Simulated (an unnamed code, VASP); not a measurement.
## SiNi3 in VASP and in the unnamed code

```
Ni Si
1.0
     3.46563    0.00000    0.00000
     0.00000    3.46563    0.00000
     0.00000    0.00000    3.46563
Ni Si
3 1
Direct
  0.00000 0.50000 0.50000
  0.50000 0.00000 0.50000
  0.50000 0.50000 0.00000
  0.00000 0.00000 0.00000
```

Alike in both runs: functional PBE; dispersion D3(BJ); k mesh 12 × 12 × 12; occupations gaussian, width 0.1 eV; no spin polarisation.

The unnamed code relaxed the structure, and its values are those at the end. VASP's run is a single point on that final structure, the one shown.

```csv
,VASP,unnamed code
version,VASP 6.6.1,unnamed code
potentials or method,"VASP PAW PBE potentials, release 64 (Ni, Si)","scalar-relativistic, plane waves, PAW"
plane-wave cutoff (eV),600,420
valence electrons in the cell,34,58
```

The unnamed code gave:

| Property | Result |
| --- | --- |
| gap on the k mesh at the Fermi level (eV) | none |
| pressure (GPa) | 0.0 |

Task: Estimate VASP's values.

Result: gap on the k mesh at the Fermi level (eV): none; pressure (GPa): -0.2.

A gap of «none» marks a metal or a gap that the smearing closes. VASP's potentials hold 34 valence electrons a cell and the unnamed code's 58, so a difference there can come from the potentials and not from the codes.

Time and hardware:

|  | VASP | unnamed code |
| --- | --- | --- |
| wall time | not given | 5.4 s |
| run on | 1 core | 4 threads |
| processor | Intel Xeon 8259CL | AMD EPYC 7R43 (Zen 3) |
| launch command | `mpirun -np 1 vasp_std > vasp.out` | `dft run input.yaml --threads 4 --pin off --max-ram 10240MiB --backend cpu --events-out ev --progress --plain --runs-dir out` |

Each run was timed once on a shared host, so it is rough. The unnamed code's time covers its whole relaxation, of 4 steps. The unnamed code was a development build. These times show the scale of the cost.
